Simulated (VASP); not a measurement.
# Al (P6_3/mmc) in VASP: vibrations by perturbation theory with PBEsol

Aim: the vibrations by perturbation theory of Al with PBEsol.

Everything below comes from runs of VASP 6.6.1. Logs are shortened: lines on timing, memory, paths and dates and some standing lists are left out, and cuts for length are marked.

### Step 1. The cell of the first run

Symmetry: P6_3/mmc, No. 194, hexagonal system. Conventional cell: a = 2.794 Å, b = 2.794 Å, c = 4.834 Å, α = 90.00°, β = 90.00°, γ = 120.00°. Within 3.7 Å of Al (site symmetry -6m2) lie 12 Al at 2.79 to 2.91 Å.

This isn't the form of Al at room conditions, which is fcc.

### Step 2. Vibrations by perturbation theory, PBEsol

INCAR

```
SYSTEM = Al
PREC = Accurate ; ENCUT = 500
EDIFF = 1E-8 ; ISMEAR = 0
SIGMA = 0.15 ; LREAL = .FALSE.
LASPH = .TRUE. ; NELM = 120
ALGO = Normal ; ISIF = 2
LWAVE = .FALSE. ; LCHARG = .TRUE.
GGA = PS ; IBRION = 8
NSW = 1 ; GGA_COMPAT = .FALSE.
```

KPOINTS

```
Automatic mesh
0
G
  9 9 5
  0 0 0
```

POSCAR

```
Al
1.0
    2.7935788943      0.0000000000      0.0000000000
   -1.3967899438      2.4193108095      0.0000000000
    0.0000000000      0.0000000000      4.8341855930
Al
2
Direct
    0.6666666667      0.3333333333      0.7500000000
    0.3333333333      0.6666666667      0.2500000000
```

Potentials or basis: VASP PAW PBE potentials, release 64 (Al).

The run is started by

```bash
$ cat potpaw_PBE.64/Al/POTCAR > POTCAR
$ mpirun -np 1 vasp_std > vasp.out
```

OUTCAR:

```text
SYSTEM = Al
   PREC = Accurate
   ENCUT = 500
   EDIFF = 1E-8
   ISMEAR = 0
   LREAL = .FALSE.
   LASPH = .TRUE.
   NELM = 120
   ISIF = 2
   GGA = PS
   IBRION = 8
   NSW = 1

 ion  position               nearest neighbor table
   1  0.667  0.333  0.750-   2 2.91   2 2.91   2 2.91   2 2.91   2 2.91   2 2.91
   2  0.333  0.667  0.250-   1 2.91   1 2.91   1 2.91   1 2.91   1 2.91   1 2.91

  LATTYP: Found a hexagonal cell.
 ALAT       =     2.7935788943
 C/A-ratio  =     1.7304632430

  Lattice vectors:

 A1 = (   2.7935788943,   0.0000000000,   0.0000000000)
 A2 = (  -1.3967899438,   2.4193108095,   0.0000000000)
 A3 = (   0.0000000000,   0.0000000000,   4.8341855930)

Analysis of symmetry for initial positions (statically):
=====================================================================
 Subroutine PRICEL returns:
 Original cell was already a primitive cell.

 Routine SETGRP: Setting up the symmetry group for a
 hexagonal supercell.

 Subroutine GETGRP returns: Found 24 space group operations
 (whereof 12 operations were pure point group operations)
 out of a pool of 24 trial point group operations.

The static configuration has the point symmetry D_3d.
 The point group associated with its full space group is D_6h.

Analysis of symmetry for dynamics (positions and initial velocities):
=====================================================================
 Subroutine PRICEL returns:
 Original cell was already a primitive cell.

 Routine SETGRP: Setting up the symmetry group for a
 hexagonal supercell.

 Subroutine GETGRP returns: Found 24 space group operations
 (whereof 12 operations were pure point group operations)
 out of a pool of 24 trial point group operations.

The dynamic configuration has the point symmetry D_3d.
 The point group associated with its full space group is D_6h.

[... 408 lines left out ...]
 -----------------------------------------------------------------------------
  energy-cutoff  :      500.00
  volume of cell :       32.67
      direct lattice vectors                 reciprocal lattice vectors
     2.793578894  0.000000000  0.000000000     0.357963758  0.206670501  0.000000000
    -1.396789944  2.419310810  0.000000000     0.000000000  0.413340856  0.000000000
     0.000000000  0.000000000  4.834185593     0.000000000  0.000000000  0.206860076

 POSITION                                       TOTAL-FORCE (eV/Angst)
 -----------------------------------------------------------------------------------
      1.39679      0.80644      3.62564        -0.000000     -0.000000      0.000000
     -0.00000      1.61287      1.20855         0.000000      0.000000      0.000000
 -----------------------------------------------------------------------------------
    total drift:                                0.000000     -0.000000      0.000000

  FREE ENERGIE OF THE ION-ELECTRON SYSTEM (eV)
  ---------------------------------------------------
  free  energy   TOTEN  =        -8.1419013302 eV

  energy  without entropy=       -8.1360637769  energy(sigma->0) =       -8.13898255

[... ionic steps 2 to 3 ...]

--------------------------------------- Ionic step        4  -------------------------------------------

------------------------ aborting loop because EDIFF is reached ----------------------------------------

[... ionic steps 5 to 5 ...]

--------------------------------------- Ionic step        6  -------------------------------------------

 Free energy of the ion-electron system (eV)
  ---------------------------------------------------
  ---------------------------------------------------
  free energy    TOTEN  =        -0.01265524 eV

  energy without entropy =       -0.01265524

------------------------ aborting loop because EDIFF is reached ----------------------------------------

 INTERNAL STRAIN TENSOR  FOR ION    1  DIRECTION 3   (eV/Angst):
 -----------------------------------------------------------------------------
    -0.00400  0.00000  0.00000
     0.00000 -0.00400  0.00000
     0.00000 -0.00000  0.00481

 INTERNAL STRAIN TENSOR FOR ION    2 for displacements in x,y,z  (eV/Angst):
          X           Y           Z          XY          YZ          ZX
  --------------------------------------------------------------------------------
  x     0.00000    -0.00000    -0.00000    -0.26876     0.00000     0.00000
  y    -0.26876     0.26876    -0.00000    -0.00000     0.00000     0.00000
  z    -0.00000     0.00000     0.00000    -0.00000     0.00000     0.00000

 SECOND DERIVATIVES (NOT SYMMETRIZED)
 ------------------------------------
               1X          1Y          1Z          2X          2Y          2Z
  1X    -0.845782    0.000000    0.000000    0.845782   -0.000000    0.000000
  1Y     0.000000   -0.845783    0.000000   -0.000000    0.845783    0.000000
  1Z     0.000000   -0.000000   -4.374216    0.000000    0.000000    4.374216
  2X     0.845782   -0.000000    0.000000   -0.845782    0.000000    0.000000
  2Y    -0.000000    0.845783    0.000000    0.000000   -0.845783    0.000000
  2Z     0.000000    0.000000    4.374216    0.000000   -0.000000   -4.374216

 Eigenvectors and eigenvalues of the dynamical matrix
 ----------------------------------------------------

   1 f  =    8.901984 THz    55.932818 2PiTHz  296.938238 cm-1    36.815633 meV
             X         Y         Z           dx          dy          dz
      1.396789  0.806437  3.625639     0.000000    0.000000    0.707107
     -0.000000  1.612874  1.208546     0.000000    0.000000   -0.707107
[... 16 lines left out ...]
   5 f  =    0.000000 THz     0.000000 2PiTHz    0.000000 cm-1     0.000000 meV
             X         Y         Z           dx          dy          dz
      1.396789  0.806437  3.625639     0.000000    0.000000    0.707107
     -0.000000  1.612874  1.208546     0.000000    0.000000    0.707107

   6 f/i=    0.000000 THz     0.000000 2PiTHz    0.000001 cm-1     0.000000 meV
             X         Y         Z           dx          dy          dz
      1.396789  0.806437  3.625639    -0.542281    0.453797    0.000000
     -0.000000  1.612874  1.208546    -0.542281    0.453797    0.000000

--------------------------------------------------------------------------------------------------------

 ELASTIC MODULI CONTR FROM IONIC RELAXATION (kBar)
 Direction    XX          YY          ZZ          XY          YZ          ZX
 --------------------------------------------------------------------------------
 XX          -4.1881      4.1881     -0.0000      0.0000      0.0000      0.0000
 YY           4.1881     -4.1881      0.0000      0.0000     -0.0000     -0.0000
 ZZ          -0.0000      0.0000     -0.0000     -0.0000     -0.0000     -0.0000
 XY           0.0000      0.0000     -0.0000     -4.1881      0.0000      0.0000
 YZ           0.0000     -0.0000     -0.0000      0.0000     -0.0000     -0.0000
 ZX           0.0000     -0.0000     -0.0000      0.0000     -0.0000     -0.0000
 --------------------------------------------------------------------------------
```

OSZICAR:

```text
N       E                     dE             d eps       ncg     rms          rms(c)
DAV:   1    -0.130384387075E+01   -0.13038E+01   -0.22833E+03   504   0.652E+02
DAV:   2    -0.811907159518E+01   -0.68152E+01   -0.66802E+01   686   0.493E+01
DAV:   3    -0.820071516142E+01   -0.81644E-01   -0.78430E-01   721   0.621E+00
DAV:   4    -0.820101654637E+01   -0.30138E-03   -0.30138E-03   742   0.356E-01
DAV:   5    -0.820101742448E+01   -0.87810E-06   -0.87745E-06   763   0.172E-02    0.198E+00
[... 29 lines left out ...]
RMM:   5    -0.126505738217E-01    0.13094E-04   -0.11880E-06  1157   0.835E-03    0.827E-04
RMM:   6    -0.126555424559E-01   -0.49686E-05   -0.21839E-07  1190   0.210E-03    0.275E-04
RMM:   7    -0.126554745686E-01    0.67887E-07   -0.96874E-08  1195   0.450E-04    0.113E-04
RMM:   8    -0.126552376541E-01    0.23691E-06    0.55126E-08  1221   0.145E-04    0.340E-05
RMM:   9    -0.126552372839E-01    0.37021E-09    0.34081E-09  1240   0.318E-05    0.143E-05
 Linear response finished
```

Run time: 39 s. Hardware: 1 thread of Intel Xeon (Emerald Rapids), shared host; peak memory 0.18 GiB.

What came out:

```
Highest phonon frequency at Γ : 297 cm⁻¹
```

Phonon frequencies in cm⁻¹ (negative: imaginary):
```
              q point        frequencies
(0.000, 0.000, 0.000)  0 0 0 131 131 297
```
